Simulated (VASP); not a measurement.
The system is Sn5Ge.

```
Sn Ge
1.0
     3.57069    0.00000    0.00000
     0.00000    3.57069    0.00000
     0.00000    0.00000   12.40375
Sn Ge
5 1
Direct
  0.00000 0.00000 0.00000
  0.50000 0.50000 0.17126
  0.00000 0.00000 0.35152
  0.00000 0.00000 0.64848
  0.50000 0.50000 0.82874
  0.50000 0.50000 0.50000
```

```yaml
Program: VASP 6.6.1
Task: relaxation of cell and atoms
Functional: PBE
Potentials_or_basis: VASP PAW PBE potentials, release 64 (Sn_d, Ge_d)
Cutoff: 500 eV
k_mesh: 10 × 10 × 4
Occupations: gaussian, width 0.1 eV
Spin: no spin polarisation
```

At the start: pressure -0.0 GPa; volume 26.36 Å³/atom.

**Question.** How do energy, volume and symmetry change on relaxing?

**Answer.** Over 20 steps the energy falls by 8.2 meV/atom and the volume is 26.38 Å³/atom (+0.1 %); space group P4/mmm (No. 123, to 0.1 Å) before and after.

The path:
```
step  energy change (eV)  largest force (eV/Å)  pressure (GPa)  volume (Å³)
   1              0.0000                0.1179            0.00       158.15
   2             -0.0028                0.1092            0.02       158.14
   3             -0.0115                0.0812            0.09       158.11
   4             -0.0270                0.0431            0.15       158.03
   5             -0.0312                0.1666            0.35       157.77
   6             -0.0352                0.0774            0.22       157.90
   7             -0.0381                0.0876           -0.24       159.38
   8             -0.0382                0.0893           -0.28       159.52
   9             -0.0417                0.1010           -0.19       159.29
  10             -0.0432                0.1070           -0.11       159.06
  11             -0.0433                0.1074           -0.10       159.03
  12             -0.0449                0.0954            0.04       158.51
  13             -0.0462                0.0726            0.32       157.59
  14             -0.0470                0.0605            0.26       157.74
  15             -0.0487                0.0246            0.09       158.17
  16             -0.0479                0.0460           -0.23       159.04
  17             -0.0491                0.0175           -0.03       158.47
  18             -0.0491                0.0157           -0.01       158.43
  19             -0.0493                0.0112            0.03       158.31
  20             -0.0493                0.0096            0.04       158.27
```

Final structure:
```
CELL_PARAMETERS angstrom
3.46575 0.00000 0.00000
0.00000 3.46575 0.00000
0.00000 0.00000 13.17642
ATOMIC_POSITIONS crystal
Sn 0.00000 0.00000 0.00000
Sn 0.50000 0.50000 0.17624
Sn 0.00000 0.00000 0.35544
Sn 0.00000 0.00000 0.64456
Sn 0.50000 0.50000 0.82376
Ge 0.50000 0.50000 0.50000
```

Time and hardware: the PBE cell relaxation behind this (6 atoms in its input) took 73 min of wall time on one MPI rank of Intel Xeon 6975P-C (Granite Rapids). Command: `mpirun -np 1 vasp_std > vasp.out`. The host was shared, so the time is rough.
